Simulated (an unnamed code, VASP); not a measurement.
## Two plane-wave programs on WSeS

POSCAR

```
WSeS
1.0
    3.2658176806      0.0000000000      0.0000000000
   -1.6329088403      2.8282810756      0.0000000000
    0.0000000000      0.0000000000     24.7600000000
S W Se
1 1 1
Direct
    0.6666666667      0.3333333333      0.5796746089
    0.3333333333      0.6666666667      0.6410257762
    0.6666666667      0.3333333333      0.7091149183
```

File INCAR.step1:

```
SYSTEM = WSeS
  PREC = Accurate
  ENCUT = 440
  ISMEAR = 0
  SIGMA = 0.04
  LREAL = .False.
  LASPH = .True.
  NELM = 120
  LDIPOL = .True.
  IDIPOL = 3
  DIPOL = 0.5 0.5 0.643
  NBANDS = 20
  GGA = PE
  ALGO = Normal
  EDIFF = 1E-5
  LWAVE = .True.
  LCHARG = .False.
  GGA_COMPAT = .False.
  NELMDL = -8
```

INCAR.step2

```
SYSTEM = WSeS
  PREC = Accurate
  ENCUT = 440
  EDIFF = 1E-6
  ISMEAR = 0
  SIGMA = 0.04
  LREAL = .False.
  LASPH = .True.
  NELM = 120
  ALGO = Normal
  ISIF = 2
  LWAVE = .False.
  LCHARG = .True.
  LDIPOL = .True.
  IDIPOL = 3
  DIPOL = 0.5 0.5 0.643
  METAGGA = R2SCAN
  LMIXTAU = .True.
  LUSE_VDW = .True.
  IVDW_NL = 2
  BPARAM = 11.95
  CPARAM = 0.0093
  LELF = .True.
  LVHAR = .True.
  LVACPOTAV = .True.
  NBANDS = 20
  ISTART = 1
  GGA_COMPAT = .False.
```

KPOINTS

```
Automatic mesh
0
Gamma
  12 12 1
  0 0 0
```

Input for the unnamed code:

```yaml
crystal:
  lattice:
    - [3.2658178221, 0.0, 0.0]
    - [-1.6329089111, 2.8282811981, 0.0]
    - [0.0, 0.0, 24.76]
  atoms:
    - { symbol: S, position: [0.6666666667, 0.3333333333, 0.5796746024] }
    - { symbol: W, position: [0.3333333333, 0.6666666667, 0.641025768] }
    - { symbol: Se, position: [0.6666666667, 0.3333333333, 0.7091149079] }
basis:
  ecutwfc: 500
kpoints:
  mp_grid: { grid: [12, 12, 1] }
hamiltonian:
  xc: r2scan
  dispersion: rvv10
  pseudopotentials: { kind: paw, paw: { folder: soft_1 } }
scf:
  occupations: { method: gaussian, width: 0.04 }
  n_extra_bands: 7
  max_iter: 160
output:
  forces: true
  eigenvalues: true
  write_density: true
  write_potential: true
  elf: true
  volumetric_format: npy
efield:
  axis: 3
  dipole_correction: true
```

Alike in both runs: task single point; functional r2SCAN; dispersion rVV10; k mesh 12 × 12 × 1; occupations gaussian, width 0.04 eV; no spin polarisation.

```csv
,VASP,unnamed code
version,VASP 6.6.1,unnamed code
potentials or method,"VASP PAW PBE potentials, release 64 (S, W_sv, Se), cutoff 440 eV","scalar-relativistic, plane waves, PAW"
valence electrons in the cell,26,36
```

|  | VASP | unnamed code | unnamed code less VASP |
| --- | --- | --- | --- |
| gap on the k mesh at the Fermi level (eV) | 1.65 | 1.65 | -0.007 |
| least direct gap on the mesh (eV) | 1.72 | 1.72 | 0.000 |
| rms of the force components (eV/Å) | 0.033 | 0.002 | -0.0313 |

VASP's potentials were made for PBE, not for r2SCAN. Atom by atom the forces differ by 0.035 eV/Å (rms over components). VASP's potentials hold 26 valence electrons a cell and the unnamed code's 36, so a difference there can come from the potentials and not from the codes. The unnamed code's warnings: xc potential rough in thin density.

Neither program's run includes spin-orbit coupling.

Cost of the runs:

- unnamed code: 29 s of wall time on 2 threads of an Intel Xeon Platinum 8259CL (Skylake/Cascade Lake), started by `dft run input.yaml --threads 2 --pin off --max-ram 5120MiB --backend cpu --events-out ev --progress --plain --runs-dir out`.

Each run was timed once on a host shared with other jobs, which can slow it. A time includes anything else that the run computed. The unnamed code was a development build.
